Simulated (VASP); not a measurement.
# SnTe (Fm-3m) in VASP: vibrations by perturbation theory with PBEsol

Aim: the vibrations by perturbation theory of SnTe with PBEsol.

Program: VASP 6.6.1. These are calculated values, not measurements. Logs are shortened: lines on timing, memory, paths and dates and some standing lists are left out, and cuts for length are marked.

## 1. The cell of the first run

It takes space group Fm-3m (No. 225, cubic). Conventional cell: a = 6.302 Å, b = 6.302 Å, c = 6.302 Å, α = 90.00°, β = 90.00°, γ = 90.00°. Sn (site symmetry m-3m) has 6 Te at 3.15 Å within 4.1 Å. Within 4.1 Å of Te (site symmetry m-3m) lie 6 Sn at 3.15 Å.

## 2. Vibrations by perturbation theory, PBEsol

INCAR

```
  ALGO = Normal
  EDIFF = 1E-8
  ENCUT = 500
  GGA = PS
  GGA_COMPAT = False
  IBRION = 8
  ISIF = 2
  ISMEAR = 0
  LASPH = True
  LCHARG = False
  LREAL = False
  LWAVE = False
  NBANDS = 17
  NELM = 120
  NSW = 1
  PREC = Accurate
  SIGMA = 0.01
```

KPOINTS

```
k-points
0
Gamma
  6 6 6
```

POSCAR

```
SnTe
1.0
    0.0000000000      3.1508500000      3.1508500000
    3.1508500000      0.0000000000      3.1508500000
    3.1508500000      3.1508500000      0.0000000000
Sn Te
1 1
Direct
    0.0000000000      0.0000000000      0.0000000000
    0.5000000000      0.5000000000      0.5000000000
```

Potentials or basis: VASP PAW PBE potentials, release 64 (Sn_d, Te).

On the command line:

```sh
$ cat potpaw_PBE.64/Sn_d/POTCAR potpaw_PBE.64/Te/POTCAR > POTCAR
$ mpirun -np 1 vasp_std > vasp.out
```

OUTCAR:

```text
EDIFF = 1E-8
   ENCUT = 500
   GGA = PS
   IBRION = 8
   ISIF = 2
   ISMEAR = 0
   LASPH = True
   LREAL = False
   NELM = 120
   NSW = 1
   PREC = Accurate

 ion  position               nearest neighbor table
   1  0.000  0.000  0.000-   2 3.15   2 3.15   2 3.15   2 3.15   2 3.15   2 3.15
   2  0.500  0.500  0.500-   1 3.15   1 3.15   1 3.15   1 3.15   1 3.15   1 3.15

  LATTYP: Found a face centered cubic cell.
 ALAT       =     6.3017000000

  Lattice vectors:

 A1 = (   0.0000000000,   3.1508500000,   3.1508500000)
 A2 = (   3.1508500000,   0.0000000000,   3.1508500000)
 A3 = (   3.1508500000,   3.1508500000,   0.0000000000)

Analysis of symmetry for initial positions (statically):
=====================================================================
 Subroutine PRICEL returns:
 Original cell was already a primitive cell.

 Routine SETGRP: Setting up the symmetry group for a
 face centered cubic supercell.

 Subroutine GETGRP returns: Found 48 space group operations
 (whereof 48 operations were pure point group operations)
 out of a pool of 48 trial point group operations.

The static configuration has the point symmetry O_h .

Analysis of symmetry for dynamics (positions and initial velocities):
=====================================================================
 Subroutine PRICEL returns:
 Original cell was already a primitive cell.

 Routine SETGRP: Setting up the symmetry group for a
 face centered cubic supercell.

 Subroutine GETGRP returns: Found 48 space group operations
 (whereof 48 operations were pure point group operations)
 out of a pool of 48 trial point group operations.

The dynamic configuration has the point symmetry O_h .

 Subroutine INISYM returns: Found 48 space group operations
 (whereof 48 operations are pure point group operations),
 and found     1 'primitive' translations

----------------------------------------------------------------------------------------

                                     Primitive cell

  volume of cell :      62.5624

  direct lattice vectors                    reciprocal lattice vectors
     0.000000000  3.150850000  3.150850000    -0.158687338  0.158687338  0.158687338
     3.150850000  0.000000000  3.150850000     0.158687338 -0.158687338  0.158687338
     3.150850000  3.150850000  0.000000000     0.158687338  0.158687338 -0.158687338

  length of vectors
     4.455974803  4.455974803  4.455974803     0.274854533  0.274854533  0.274854533

  position of ions in fractional coordinates (direct lattice)
     0.000000000  0.000000000  0.000000000
     0.500000000  0.500000000  0.500000000

  ion indices of the primitive-cell ions
   primitive index   ion index
                 1           1
                 2           2

----------------------------------------------------------------------------------------

 KPOINTS: k-points

Automatic generation of k-mesh.
 Grid dimensions read from file:
 generate k-points for:    6    6    6

 Generating k-lattice:

  Cartesian coordinates                     Fractional coordinates (reciprocal lattice)
    -0.026447890  0.026447890  0.026447890     0.166666667  0.000000000  0.000000000
     0.026447890 -0.026447890  0.026447890     0.000000000  0.166666667  0.000000000
     0.026447890  0.026447890 -0.026447890     0.000000000  0.000000000  0.166666667

[... 64 lines left out ...]
   IALGO  =     38    algorithm
   IMIX   =      4    mixing-type and parameters
     AMIX     =   0.40;   BMIX     =  1.00
     AMIX_MAG =   1.60;   BMIX_MAG =  1.00
  volume/ion in A,a.u.               =      31.28       211.10
  Fermi-wavevector in a.u.,A,eV,Ry     =   1.119387  2.115336 17.048485  1.253028
  Thomas-Fermi vector in A             =   2.256026
   LORBIT       =      0    0 simple, 1 ext, 2 COOP (PROOUT), +10 PAW based schemes
   GGA     = PS    functional components
   LHFCALC =     F    Hartree Fock is set to
   AEXX    =    0.0000 exact exchange contribution
   IVDW    =     0    specifies the selected vdW correction
   LEPSILON=     F    determine dielectric tensor
   LRPA    =     F    only Hartree local field effects (RPA)
 non-spin polarized calculation
 Gauss-broadening in eV      SIGMA  =   0.01
  energy-cutoff  :      500.00
  volume of cell :       62.56
 maximum number of plane-waves:      1639
   NGX = 17   NGY = 17   NGZ = 17

--------------------------------------- Ionic step        1  -------------------------------------------

 number of electron      20.0000011 magnetization

 Free energy of the ion-electron system (eV)
  ---------------------------------------------------
  ext. energy  EPLUGINS =         0.00000000
  ---------------------------------------------------
  free energy    TOTEN  =        -8.34044058 eV

  energy without entropy =       -8.34044058  energy(sigma->0) =       -8.34044058

 E-fermi :   6.8396     XC(G=0):  -9.6573

 val. band max:        6.7479674595   @ k =   0.5000   0.0000   0.0000
 cond. band min:       6.8899208850   @ k =   0.5000   0.0000   0.0000
 fundamental gap:      0.1419534255
 Fermi energy:         6.8396201182

 k-point     1 :       0.0000    0.0000    0.0000
  band No.  band energies     occupation
      1     -14.9968      2.00000
      2     -14.9968      2.00000
      3     -14.9894      2.00000
      4     -14.9894      2.00000
      5     -14.9894      2.00000
      6      -6.0204      2.00000
[... 299 lines left out ...]
      6      -4.3638      2.00000
[... 9 lines left out ...]
     16      16.8916      0.00000
     17      17.9854      0.00000

------------------------ aborting loop because EDIFF is reached ----------------------------------------

  FORCE on cell =-STRESS in cart. coord.  units (eV):
  Direction    XX          YY          ZZ          XY          YZ          ZX
  --------------------------------------------------------------------------------------
  -------------------------------------------------------------------------------------
  Total       -0.1404728     -0.1404728     -0.1404728      0.0000000      0.0000000      0.0000000
  in kB       -3.5974085     -3.5974085     -3.5974085      0.0000000      0.0000000      0.0000000
  external PRESSURE =      -3.5974085 kB  Pullay stress =       0.0000000 kB

 VOLUME and BASIS-vectors are now :
 -----------------------------------------------------------------------------
  energy-cutoff  :      500.00
  volume of cell :       62.56
      direct lattice vectors                 reciprocal lattice vectors
     0.000000000  3.150850000  3.150850000    -0.158687338  0.158687338  0.158687338
     3.150850000  0.000000000  3.150850000     0.158687338 -0.158687338  0.158687338
     3.150850000  3.150850000  0.000000000     0.158687338  0.158687338 -0.158687338

 POSITION                                       TOTAL-FORCE (eV/Angst)
 -----------------------------------------------------------------------------------
      0.00000      0.00000      0.00000         0.000000      0.000000      0.000000
      3.15085      3.15085      3.15085         0.000000      0.000000      0.000000
 -----------------------------------------------------------------------------------
    total drift:                                0.000000     -0.000000     -0.000000

  FREE ENERGIE OF THE ION-ELECTRON SYSTEM (eV)
  ---------------------------------------------------
  free  energy   TOTEN  =        -8.3404405832 eV

  energy  without entropy=       -8.3404405832  energy(sigma->0) =       -8.34044058

[... ionic steps 2 to 3 ...]

--------------------------------------- Ionic step        4  -------------------------------------------

------------------------ aborting loop because EDIFF is reached ----------------------------------------

[... ionic steps 5 to 6 ...]

--------------------------------------- Ionic step        7  -------------------------------------------

 Free energy of the ion-electron system (eV)
  ---------------------------------------------------
  ---------------------------------------------------
  free energy    TOTEN  =        -0.04803837 eV

  energy without entropy =       -0.04803837

------------------------ aborting loop because EDIFF is reached ----------------------------------------

 INTERNAL STRAIN TENSOR  FOR ION    2  DIRECTION 1   (eV/Angst):
 -----------------------------------------------------------------------------
    -0.00403  0.00000  0.00000
    -0.00000  0.00877  0.00000
     0.00000  0.00000  0.00877

 INTERNAL STRAIN TENSOR FOR ION    2 for displacements in x,y,z  (eV/Angst):
          X           Y           Z          XY          YZ          ZX
  --------------------------------------------------------------------------------
  x     0.00000     0.00000     0.00000     0.00000     0.00000     0.00000
  y     0.00000     0.00000     0.00000     0.00000     0.00000     0.00000
  z     0.00000     0.00000     0.00000     0.00000     0.00000     0.00000

 SECOND DERIVATIVES (NOT SYMMETRIZED)
 ------------------------------------
               1X          1Y          1Z          2X          2Y          2Z
  1X     0.616694    0.000000    0.000000   -0.616694    0.000000    0.000000
  1Y     0.000000    0.616694    0.000000    0.000000   -0.616694    0.000000
  1Z     0.000000    0.000000    0.616694    0.000000    0.000000   -0.616694
  2X    -0.648463    0.000000    0.000000    0.648463    0.000000    0.000000
  2Y     0.000000   -0.648463    0.000000    0.000000    0.648463    0.000000
  2Z     0.000000    0.000000   -0.648463    0.000000    0.000000    0.648463

 Eigenvectors and eigenvalues of the dynamical matrix
 ----------------------------------------------------

   1 f  =    0.019902 THz     0.125047 2PiTHz    0.663852 cm-1     0.082307 meV
             X         Y         Z           dx          dy          dz
      0.000000  0.000000  0.000000    -0.474522    0.407787    0.321006
      3.150850  3.150850  3.150850    -0.479765    0.412292    0.324553
[... 21 lines left out ...]
   6 f/i=    1.584956 THz     9.958574 2PiTHz   52.868451 cm-1     6.554850 meV
             X         Y         Z           dx          dy          dz
      0.000000  0.000000  0.000000     0.000000    0.000000   -0.710981
      3.150850  3.150850  3.150850     0.000000    0.000000    0.703211

--------------------------------------------------------------------------------------------------------

 ELASTIC MODULI CONTR FROM IONIC RELAXATION (kBar)
 Direction    XX          YY          ZZ          XY          YZ          ZX
 --------------------------------------------------------------------------------
 XX           0.0000      0.0000      0.0000      0.0000      0.0000      0.0000
 YY           0.0000      0.0000      0.0000      0.0000      0.0000      0.0000
 ZZ           0.0000      0.0000      0.0000      0.0000      0.0000      0.0000
 XY           0.0000      0.0000      0.0000      0.0000      0.0000      0.0000
 YZ           0.0000      0.0000      0.0000      0.0000      0.0000      0.0000
 ZX           0.0000      0.0000      0.0000      0.0000      0.0000      0.0000
 --------------------------------------------------------------------------------
```

Wall time 2.4 min (1 thread of Intel Xeon 8481C, shared host); peak memory 0.25 GiB.

What came out:

```
Highest phonon frequency at Γ, LO-TO splitting left out : 1 cm⁻¹
Most unstable mode                                      : 53i cm⁻¹
```

Phonon frequencies in cm⁻¹ (negative: imaginary):
```
              q point        frequencies
(0.000, 0.000, 0.000)  -53 -53 -53 1 1 1
```

Caveat: some modes are imaginary; the PAW data sets were made with another functional, which shifts forces and pressure a little; spin-orbit coupling is left out, which moves the levels of the heavy elements.
